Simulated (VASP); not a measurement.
# GaN in VASP: single point with PBEsol

Aim: the single point of GaN with PBEsol.

All numbers are computed with VASP 6.6.1; they aren't measurements. Logs are shortened: lines on timing, memory, paths and dates and some standing lists are left out, and cuts for length are marked.

### Step 1. The cell of the first run

The cell holds a slab with vacuum, 2 atoms: a = 3.162 Å, b = 3.162 Å, c = 21.720 Å, α = 90.00°, β = 90.00°, γ = 120.00°.

### Step 2. Single point, PBEsol

The input, INCAR:

```
PREC = Accurate
ENCUT = 520
EDIFF = 1E-6
ISMEAR = 0
SIGMA = 0.04
LREAL = F
LASPH = T
NELM = 120
ALGO = Normal
ISIF = 2
LWAVE = F
LCHARG = F
LDIPOL = T
IDIPOL = 3
DIPOL = 0.5 0.5 0.643
GGA = PS
NBANDS = 16
GGA_COMPAT = F
NELMDL = -8
```

The input, KPOINTS:

```
regular mesh
0
Gamma
  12 12 1
```

The input, POSCAR:

```
GaN
1.0
    3.1615035551      0.0000000000      0.0000000000
   -1.5807517776      2.7379423928      0.0000000000
    0.0000000000      0.0000000000     21.7200000000
Ga N
1 1
Direct
    0.3333333333      0.6666666667      0.6419967626
    0.0000000000      0.0000000000      0.6431201120
```

Potentials or basis: VASP PAW PBE potentials, release 64 (Ga_d, N).

On the command line:

```bash
$ cat potpaw_PBE.64/Ga_d/POTCAR potpaw_PBE.64/N/POTCAR > POTCAR
$ mpirun -np 1 vasp_std > vasp.out
```

OUTCAR:

```text
PREC = Accurate
   ENCUT = 520
   EDIFF = 1E-6
   ISMEAR = 0
   LREAL = F
   LASPH = T
   NELM = 120
   ISIF = 2
   GGA = PS
   NELMDL = -8

 ion  position               nearest neighbor table
   1  0.333  0.667  0.642-   2 1.83   2 1.83   2 1.83
   2  0.000  0.000  0.643-   1 1.83   1 1.83   1 1.83

  LATTYP: Found a hexagonal cell.
 ALAT       =     3.1615035551
 C/A-ratio  =     6.8701488458

  Lattice vectors:

 A1 = (   3.1615035551,   0.0000000000,   0.0000000000)
 A2 = (  -1.5807517776,   2.7379423928,   0.0000000000)
 A3 = (   0.0000000000,   0.0000000000,  21.7200000000)

Analysis of symmetry for initial positions (statically):
=====================================================================
 Subroutine PRICEL returns:
 Original cell was already a primitive cell.

 Routine SETGRP: Setting up the symmetry group for a
 hexagonal supercell.

 Subroutine GETGRP returns: Found  6 space group operations
 (whereof  6 operations were pure point group operations)
 out of a pool of 24 trial point group operations.

The static configuration has the point symmetry C_3v.

Analysis of symmetry for dynamics (positions and initial velocities):
=====================================================================
 Subroutine PRICEL returns:
 Original cell was already a primitive cell.

 Routine SETGRP: Setting up the symmetry group for a
 hexagonal supercell.

 Subroutine GETGRP returns: Found  6 space group operations
 (whereof  6 operations were pure point group operations)
 out of a pool of 24 trial point group operations.

The dynamic configuration has the point symmetry C_3v.

 Subroutine INISYM returns: Found  6 space group operations
 (whereof  6 operations are pure point group operations),
 and found     1 'primitive' translations

----------------------------------------------------------------------------------------

                                     Primitive cell

  volume of cell :     188.0086

  direct lattice vectors                    reciprocal lattice vectors
     3.161503555  0.000000000  0.000000000     0.316305195  0.182618890  0.000000000
    -1.580751778  2.737942393  0.000000000     0.000000000  0.365237780  0.000000000
     0.000000000  0.000000000 21.720000000     0.000000000  0.000000000  0.046040516

  length of vectors
     3.161503555  3.161503555 21.720000000     0.365237780  0.365237780  0.046040516

  position of ions in fractional coordinates (direct lattice)
     0.333333333  0.666666667  0.641996763
     0.000000000  0.000000000  0.643120112

[... 78 lines left out ...]
   POTIM  = 0.5000    time-step for ionic-motion
   TEBEG  =    0.0;   TEEND  =   0.0 temperature during run
   PSTRESS=    0.0 pullay stress
   NELECT =      18.0000    total number of electrons
   NUPDOWN=      -1.0000    fix difference up-down
   EMIN   =  10.00;   EMAX   =-10.00  energy-range for DOS
   EFERMI =   0.00;   METHOD = LEGACY
   ISMEAR =     0;   SIGMA  =   0.04  broadening in eV -4-tet -1-fermi 0-gaus
   EFERMI_NEDOS =   21; number of points for ismear=-14 and -15
   IALGO  =     38    algorithm
   IMIX   =      4    mixing-type and parameters
     AMIX     =   0.40;   BMIX     =  1.00
     AMIX_MAG =   1.60;   BMIX_MAG =  1.00
  volume/ion in A,a.u.               =      94.00       634.37
  Fermi-wavevector in a.u.,A,eV,Ry     =   0.748927  1.415268  7.631403  0.560892
  Thomas-Fermi vector in A             =   1.845329
   LORBIT       =      0    0 simple, 1 ext, 2 COOP (PROOUT), +10 PAW based schemes
   GGA     = PS    functional components
   LHFCALC =     F    Hartree Fock is set to
   AEXX    =    0.0000 exact exchange contribution
   IVDW    =     0    specifies the selected vdW correction
   LEPSILON=     F    determine dielectric tensor
   LRPA    =     F    only Hartree local field effects (RPA)
 non-spin polarized calculation
 Gauss-broadening in eV      SIGMA  =   0.04
  energy-cutoff  :      520.00
  volume of cell :      188.01
 maximum number of plane-waves:      5087
 NGX is ok and might be reduce to    24
   NGX = 11   NGY = 11   NGZ = 81

 dipolmoment           0.000000      0.000000     -0.000000 electrons x Angstroem

 number of electron      18.0000006 magnetization

 dipolmoment           0.000000      0.000000      0.007099 electrons x Angstroem

 Free energy of the ion-electron system (eV)
  ---------------------------------------------------
  ext. energy  EPLUGINS =         0.00000000
  ---------------------------------------------------
  free energy    TOTEN  =       -12.25038414 eV

  energy without entropy =      -12.25038414  energy(sigma->0) =      -12.25038414

 E-fermi :  -3.9335     XC(G=0):  -2.0498

 val. band max:       -4.1466391419   @ k =   0.3333   0.3333   0.0000
 cond. band min:      -1.6965676640   @ k =   0.0000   0.0000   0.0000
 fundamental gap:      2.4500714779
 Fermi energy:        -3.9334719801

 k-point     1 :       0.0000    0.0000    0.0000
  band No.  band energies     occupation
      1     -19.5871      2.00000
      2     -17.4414      2.00000
      3     -17.4414      2.00000
      4     -17.1215      2.00000
      5     -17.1215      2.00000
      6     -16.4718      2.00000
[... 338 lines left out ...]
      3     -17.2447      2.00000
      4     -17.1838      2.00000
      5     -17.0890      2.00000
      6     -14.8671      2.00000
[... 8 lines left out ...]
     15       7.3447      0.00000
     16       7.6939      0.00000

------------------------ aborting loop because EDIFF is reached ----------------------------------------

 vacuum level on the upper side and lower side of the slab       (xc-potential included)         0.068        -0.077

  FORCE on cell =-STRESS in cart. coord.  units (eV):
  Direction    XX          YY          ZZ          XY          YZ          ZX
  --------------------------------------------------------------------------------------
  -------------------------------------------------------------------------------------
  Total        0.6448063      0.6448063     -0.0192007     -0.0000000      0.0000000      0.0000000
  in kB        5.4949288      5.4949288     -0.1636249     -0.0000000      0.0000000      0.0000000
  external PRESSURE =       3.6087442 kB  Pullay stress =       0.0000000 kB

 VOLUME and BASIS-vectors are now :
 -----------------------------------------------------------------------------
  energy-cutoff  :      520.00
  volume of cell :      188.01
      direct lattice vectors                 reciprocal lattice vectors
     3.161503555  0.000000000  0.000000000     0.316305195  0.182618890  0.000000000
    -1.580751778  2.737942393  0.000000000     0.000000000  0.365237780  0.000000000
     0.000000000  0.000000000 21.720000000     0.000000000  0.000000000  0.046040516

 POSITION                                       TOTAL-FORCE (eV/Angst)
 -----------------------------------------------------------------------------------
     -0.00000      1.82529     13.94417        -0.000000      0.000000      0.089786
      0.00000      0.00000     13.96857         0.000000     -0.000000     -0.089786
 -----------------------------------------------------------------------------------
    total drift:                               -0.000005      0.000004     -0.000061

  FREE ENERGIE OF THE ION-ELECTRON SYSTEM (eV)
  ---------------------------------------------------
  free  energy   TOTEN  =       -12.2503841430 eV

  energy  without entropy=      -12.2503841430  energy(sigma->0) =      -12.25038414

 vacuum level on the upper side and lower side of the slab         1.301         1.153
```

stdout:

```text
POSCAR found type information on POSCAR GaN
 POSCAR found :  2 types and       2 ions
 scaLAPACK will be used
 -----------------------------------------------------------------------------
|                                                                             |
|                                                                             |
|     You enforced a specific xc type in the INCAR file but a different       |
|     I HOPE YOU KNOW WHAT YOU ARE DOING!                                     |
|                                                                             |
 -----------------------------------------------------------------------------

 LDA part: xc-table for (Slater+PW92), standard interpolation
 POSCAR, INCAR and KPOINTS ok, starting setup
 FFT: planning ... GRIDC
 FFT: planning ... GRID_SOFT
 FFT: planning ... GRID
 WAVECAR not read
 entering main loop
```

Run time: 3.1 min. Hardware: 1 thread of Intel Xeon 8259CL, shared host; peak memory 0.3 GiB.

What came out:

```yaml
Free_energy: -12.2504 eV
Largest_force: 0.090 eV/Å
Band_gap_on_the_k_mesh: 2.45 eV (least direct gap 2.65 eV)
```

Forces in eV/Å, atoms in the order of the input:
```
Ga   0.000  0.000  0.090
N    0.000  0.000 -0.090
```

Caveat: the PAW data sets were made with another functional, which shifts forces and pressure a little.
